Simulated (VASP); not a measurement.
# Mo (Im-3m) in VASP: notebook

Runs on Mo. Level: PBEsol. Tasks: single point.

All numbers are computed with VASP 6.6.1; they aren't measurements. Logs are shortened: lines on timing, memory, paths and dates and some standing lists are left out, and cuts for length are marked.

### 1 The cell of the first run

It takes space group Im-3m (No. 229, cubic). The conventional cell has a = 2.973 Å, b = 2.973 Å, c = 2.973 Å, α = 90.00°, β = 90.00°, γ = 90.00°. Within 3.4 Å of Mo (site symmetry m-3m) lie 14 Mo at 2.57 to 2.97 Å.

### 2 Single point, PBEsol (strain -0.050 along x and y, -0.050 along z)

Input file INCAR:

```
SYSTEM = Mo
  ALGO = Normal
  EDIFF = 1E-6
  ENCUT = 520
  GGA = PS
  ISIF = 2
  ISMEAR = 0
  LASPH = .True.
  LCHARG = .True.
  LELF = .True.
  LREAL = .False.
  LVHAR = .True.
  LWAVE = .False.
  NBANDS = 13
  NELM = 100
  PREC = Accurate
  SIGMA = 0.15
```

Input file KPOINTS:

```
k-points
0
Gamma
  26 26 26
  0 0 0
```

Input file POSCAR:

```
Mo
1.0
   -1.4864207557      1.4864207557      1.4864207557
    1.4864207557     -1.4864207557      1.4864207557
    1.4864207557      1.4864207557     -1.4864207557
Mo
1
Direct
    0.0000000000      0.0000000000      0.0000000000
```

Potentials or basis: VASP PAW PBE potentials, release 64 (Mo_sv).

The run is started by

```bash
> cat potpaw_PBE.64/Mo_sv/POTCAR > POTCAR
> mpirun -np 1 vasp_std > vasp.out
```

OUTCAR:

```text
SYSTEM = Mo
   EDIFF = 1E-6
   ENCUT = 520
   GGA = PS
   ISIF = 2
   ISMEAR = 0
   LASPH = .True.
   LREAL = .False.
   NELM = 100
   PREC = Accurate

 ion  position               nearest neighbor table
   1  0.000  0.000  0.000-

  LATTYP: Found a body centered cubic cell.
 ALAT       =     2.9728415114

  Lattice vectors:

 A1 = (  -1.4864207557,   1.4864207557,   1.4864207557)
 A2 = (   1.4864207557,  -1.4864207557,   1.4864207557)
 A3 = (   1.4864207557,   1.4864207557,  -1.4864207557)

Analysis of symmetry for initial positions (statically):
=====================================================================
 Subroutine PRICEL returns:
 Original cell was already a primitive cell.

 Routine SETGRP: Setting up the symmetry group for a
 body centered cubic supercell.

 Subroutine GETGRP returns: Found 48 space group operations
 (whereof 48 operations were pure point group operations)
 out of a pool of 48 trial point group operations.

The static configuration has the point symmetry O_h .

Analysis of symmetry for dynamics (positions and initial velocities):
=====================================================================
 Subroutine PRICEL returns:
 Original cell was already a primitive cell.

 Routine SETGRP: Setting up the symmetry group for a
 body centered cubic supercell.

 Subroutine GETGRP returns: Found 48 space group operations
 (whereof 48 operations were pure point group operations)
 out of a pool of 48 trial point group operations.

The dynamic configuration has the point symmetry O_h .

 Subroutine INISYM returns: Found 48 space group operations
 (whereof 48 operations are pure point group operations),
 and found     1 'primitive' translations

----------------------------------------------------------------------------------------

                                     Primitive cell

  volume of cell :      13.1367

  direct lattice vectors                    reciprocal lattice vectors
    -1.486420756  1.486420756  1.486420756     0.000000000  0.336378511  0.336378511
     1.486420756 -1.486420756  1.486420756     0.336378511  0.000000000  0.336378511
     1.486420756  1.486420756 -1.486420756     0.336378511  0.336378511  0.000000000

  length of vectors
     2.574556270  2.574556270  2.574556270     0.475711052  0.475711052  0.475711052

  position of ions in fractional coordinates (direct lattice)
     0.000000000  0.000000000  0.000000000

  ion indices of the primitive-cell ions
   primitive index   ion index
                 1           1

----------------------------------------------------------------------------------------

 KPOINTS: k-points

Automatic generation of k-mesh.
 Grid dimensions read from file:
 generate k-points for:   26   26   26

 Generating k-lattice:

  Cartesian coordinates                     Fractional coordinates (reciprocal lattice)
     0.000000000  0.012937635  0.012937635     0.038461538  0.000000000  0.000000000
     0.012937635  0.000000000  0.012937635     0.000000000  0.038461538  0.000000000
     0.012937635  0.012937635  0.000000000     0.000000000  0.000000000  0.038461538

  Length of vectors
     0.018296579  0.018296579  0.018296579

  Shift w.r.t. Gamma in fractional coordinates (k-lattice)
     0.000000000  0.000000000  0.000000000

 Subroutine IBZKPT returns following result:
 ===========================================

 Found    511 irreducible k-points:

 Following reciprocal coordinates:
            Coordinates               Weight
  0.000000  0.000000  0.000000      1.000000
  0.038462  0.000000  0.000000     12.000000
  0.076923  0.000000  0.000000     12.000000
  0.115385  0.000000  0.000000     12.000000
  0.153846  0.000000  0.000000     12.000000
  0.192308  0.000000  0.000000     12.000000
[... 16 lines left out ...]
  0.346154  0.038462 -0.000000     48.000000
  0.384615  0.038462 -0.000000     48.000000
 [... further k-points ...]
   k-points           NKPTS =    511   k-points in BZ     NKDIM =    511   number of bands    NBANDS=     13
   number of dos      NEDOS =    301   number of ions     NIONS =      1
   total plane-waves  NPLWV =   8000
   dimension x,y,z NGX =    20 NGY =   20 NGZ =   20
   dimension x,y,z NGXF=    40 NGYF=   40 NGZF=   40
   ions per type =               1
   NGX,Y,Z   is equivalent  to a cutoff of  12.91, 12.91, 12.91 a.u.
   NGXF,Y,Z  is equivalent  to a cutoff of  25.83, 25.83, 25.83 a.u.
 SYSTEM =  Mo
   PREC   = accura    normal or accurate (medium, high low for compatibility)
   ISTART =      0    job   : 0-new  1-cont  2-samecut
   ICHARG =      2    charge: 1-file 2-atom 10-const
   ISPIN  =      1    spin polarized calculation?
   LNONCOLLINEAR =      F non collinear calculations
   LSORBIT =      F    spin-orbit coupling
   LASPH  =      T    aspherical Exc in radial PAW
   ENCUT  =  520.0 eV  38.22 Ry    6.18 a.u.   4.79  4.79  4.79*2*pi/ulx,y,z
   NELM   =    100;   NELMIN=  2; NELMDL= -5     # of ELM steps
   EDIFF  = 0.1E-05   stopping-criterion for ELM
   LREAL  =      F    real-space projection
   EDIFFG = 0.1E-04   stopping-criterion for IOM
   NSW    =      0    number of steps for IOM
   IBRION =     -1    ionic relax: 0-MD 1-quasi-New 2-CG
   NFREE  =      0    steps in history (QN), initial steepest desc. (CG)
   ISIF   =      2    stress and relaxation
   ISYM   =      2    0-nonsym 1-usesym 2-fastsym
   POTIM  = 0.5000    time-step for ionic-motion
   TEBEG  =    0.0;   TEEND  =   0.0 temperature during run
   PSTRESS=    0.0 pullay stress
   NELECT =      14.0000    total number of electrons
   NUPDOWN=      -1.0000    fix difference up-down
   EMIN   =  10.00;   EMAX   =-10.00  energy-range for DOS
   EFERMI =   0.00;   METHOD = LEGACY
   ISMEAR =     0;   SIGMA  =   0.15  broadening in eV -4-tet -1-fermi 0-gaus
   EFERMI_NEDOS =   21; number of points for ismear=-14 and -15
   IALGO  =     38    algorithm
   IMIX   =      4    mixing-type and parameters
     AMIX     =   0.40;   BMIX     =  1.00
     AMIX_MAG =   1.60;   BMIX_MAG =  1.00
  volume/ion in A,a.u.               =      13.14        88.65
  Fermi-wavevector in a.u.,A,eV,Ry     =   1.672203  3.160006 38.045481  2.796264
  Thomas-Fermi vector in A             =   2.757392
   LORBIT       =      0    0 simple, 1 ext, 2 COOP (PROOUT), +10 PAW based schemes
   GGA     = PS    functional components
   LHFCALC =     F    Hartree Fock is set to
   AEXX    =    0.0000 exact exchange contribution
   IVDW    =     0    specifies the selected vdW correction
   LEPSILON=     F    determine dielectric tensor
   LRPA    =     F    only Hartree local field effects (RPA)
 non-spin polarized calculation
 Gauss-broadening in eV      SIGMA  =   0.15
  energy-cutoff  :      520.00
  volume of cell :       13.14
 maximum number of plane-waves:       370
   NGX =  9   NGY =  9   NGZ =  9

 number of electron      13.9999998 magnetization

 Free energy of the ion-electron system (eV)
  ---------------------------------------------------
  ext. energy  EPLUGINS =         0.00000000
  ---------------------------------------------------
  free energy    TOTEN  =       -11.41538257 eV

  energy without entropy =      -11.40953247  energy(sigma->0) =      -11.41245752

 E-fermi :  15.5070     XC(G=0): -14.5362

 val. band max:       15.5065347167   @ k =   0.3462   0.1154   0.0385
 cond. band min:      15.5097515359   @ k =  -0.2692   0.3077   0.1154
 fundamental gap:      0.0032168192
 Fermi energy:        15.5069576295

 k-point     1 :       0.0000    0.0000    0.0000
  band No.  band energies     occupation
      1     -45.8360      2.00000
      2     -18.5811      2.00000
      3     -18.5811      2.00000
      4     -18.5811      2.00000
      5       7.7208      2.00000
      6      13.7143      2.00000
      7      13.7143      2.00000
      8      13.7143      2.00000
      9      17.4304      0.00000
     10      17.4304      0.00000
     11      30.4594      0.00000
     12      30.4594      0.00000
     13      30.4594      0.00000

 k-point     2 :       0.0385    0.0000    0.0000
  band No.  band energies     occupation
      1     -45.8287      2.00000
      2     -18.6196      2.00000
      3     -18.5925      2.00000
      4     -18.5816      2.00000
      5       7.8025      2.00000
      6      13.6644      2.00000
      7      13.7067      2.00000
      8      13.7925      2.00000
      9      17.3472      0.00000
     10      17.4299      0.00000
     11      30.5297      0.00000
     12      30.5966      0.00000
     13      30.6602      0.00000

 k-point     3 :       0.0769    0.0000    0.0000
  band No.  band energies     occupation
      1     -45.8070      2.00000
      2     -18.7320      2.00000
      3     -18.6260      2.00000
      4     -18.5829      2.00000
      5       8.0401      2.00000
      6      13.5209      2.00000
      7      13.6782      2.00000
      8      14.0256      2.00000
      9      17.1355      0.00000
     10      17.4305      0.00000
     11      30.7264      0.00000
     12      31.0018      0.00000
     13      31.2196      0.00000
[... 305 lines left out ...]
 k-point    23 :       0.3462    0.0385   -0.0000
  band No.  band energies     occupation
      1     -45.3973      2.00000
      2     -20.5982      2.00000
      3     -19.2116      2.00000
      4     -18.6234      2.00000
      5       9.4656      2.00000
      6      11.4937      2.00000
      7      15.5773      0.50739
      8      17.4436      0.00000
      9      18.1417      0.00000
     10      19.7423      0.00000
     11      29.0819      0.00000
     12      31.7171      0.00000
     13      38.0100      0.00000

 k-point    24 :       0.3846    0.0385   -0.0000
  band No.  band energies     occupation
      1     -45.3539      2.00000
      2     -20.7742      2.00000
      3     -19.2699      2.00000
      4     -18.6264      2.00000
      5       9.2706      2.00000
      6      11.3257      2.00000
      7      16.3135      0.00000
      8      17.6534      0.00000
      9      18.3389      0.00000
     10      20.6176      0.00000
     11      28.4941      0.00000
     12      30.9765      0.00000
     13      36.6593      0.00000

 [... further k-points ...]
[... 5 lines left out ...]
  --------------------------------------------------------------------------------------
  -------------------------------------------------------------------------------------
  Total        4.9317339      4.9317339      4.9317339     -0.0000000      0.0000000     -0.0000000
  in kB      601.4851968    601.4851968    601.4851968     -0.0000000      0.0000000     -0.0000000
  external PRESSURE =     601.4851968 kB  Pullay stress =       0.0000000 kB

 VOLUME and BASIS-vectors are now :
 -----------------------------------------------------------------------------
  energy-cutoff  :      520.00
  volume of cell :       13.14
      direct lattice vectors                 reciprocal lattice vectors
    -1.486420756  1.486420756  1.486420756     0.000000000  0.336378511  0.336378511
     1.486420756 -1.486420756  1.486420756     0.336378511  0.000000000  0.336378511
     1.486420756  1.486420756 -1.486420756     0.336378511  0.336378511  0.000000000

 POSITION                                       TOTAL-FORCE (eV/Angst)
 -----------------------------------------------------------------------------------
      0.00000      0.00000      0.00000        -0.000000     -0.000000     -0.000000
 -----------------------------------------------------------------------------------
    total drift:                                0.000000      0.000000      0.000000

  FREE ENERGIE OF THE ION-ELECTRON SYSTEM (eV)
  ---------------------------------------------------
  free  energy   TOTEN  =       -11.4153825698 eV

  energy  without entropy=      -11.4095324707  energy(sigma->0) =      -11.41245752
```

Run time: 2 min. Hardware: 1 thread of Intel Xeon 8259CL, shared host; peak memory 0.2 GiB.

Results:

* Free energy: -11.4154 eV
* Pressure: 60.1 GPa
* Band gap on the k mesh: zero (bands 7 and 8 overlap by 6.86 eV)

Caveat: the cell differs from its parent crystal (strain -0.050 along x and y, -0.050 along z); the cell stands under pressure; the PAW data sets were made with another functional, which shifts forces and pressure a little.

### 3 Single point, PBEsol (strain -0.025 along x and y, -0.025 along z)

Input file INCAR:

```
SYSTEM = Mo
ALGO = Normal
EDIFF = 1E-6
ENCUT = 520
GGA = PS
ISIF = 2
ISMEAR = 0
LASPH = .TRUE.
LCHARG = .FALSE.
LREAL = .FALSE.
LWAVE = .FALSE.
NBANDS = 13
NELM = 100
PREC = Accurate
SIGMA = 0.15
```

Input file KPOINTS:

```
k-points
0
G
  26 26 26
  0 0 0
```

Input file POSCAR:

```
Mo
1.0
   -1.5255370914      1.5255370914      1.5255370914
    1.5255370914     -1.5255370914      1.5255370914
    1.5255370914      1.5255370914     -1.5255370914
Mo
1
Direct
    0.0000000000      0.0000000000      0.0000000000
```

Potentials or basis: VASP PAW PBE potentials, release 64 (Mo_sv).

The run is started by

```bash
> cat potpaw_PBE.64/Mo_sv/POTCAR > POTCAR
> mpirun -np 1 vasp_std > vasp.out
```

Run time: 1.9 min. Hardware: 1 thread of Intel Xeon 8259CL, shared host; peak memory 0.2 GiB.

The run converged. Its results:

```
Free energy            : -11.6945 eV
Pressure               : 25.7 GPa
Band gap on the k mesh : zero (bands 7 and 8 overlap by 6.16 eV)
```

Levels at points of the mesh, in eV from the Fermi level:
| k point | band 5 | band 6 | band 7 | band 8 | band 9 | band 10 |
| --- | --- | --- | --- | --- | --- | --- |
| (0.00, 0.00, 0.00) | -7.58 | -1.57 | -1.57 | -1.57 | 1.82 | 1.82 |
| (0.50, 0.00, 0.00) | -5.97 | -3.91 | 1.92 | 2.02 | 2.63 | 5.49 |
| (0.50, 0.50, 0.50) | -6.26 | -6.26 | 4.58 | 4.58 | 4.58 | 9.81 |

Caveat: the cell differs from its parent crystal (strain -0.025 along x and y, -0.025 along z); the cell stands under pressure; the PAW data sets were made with another functional, which shifts forces and pressure a little.
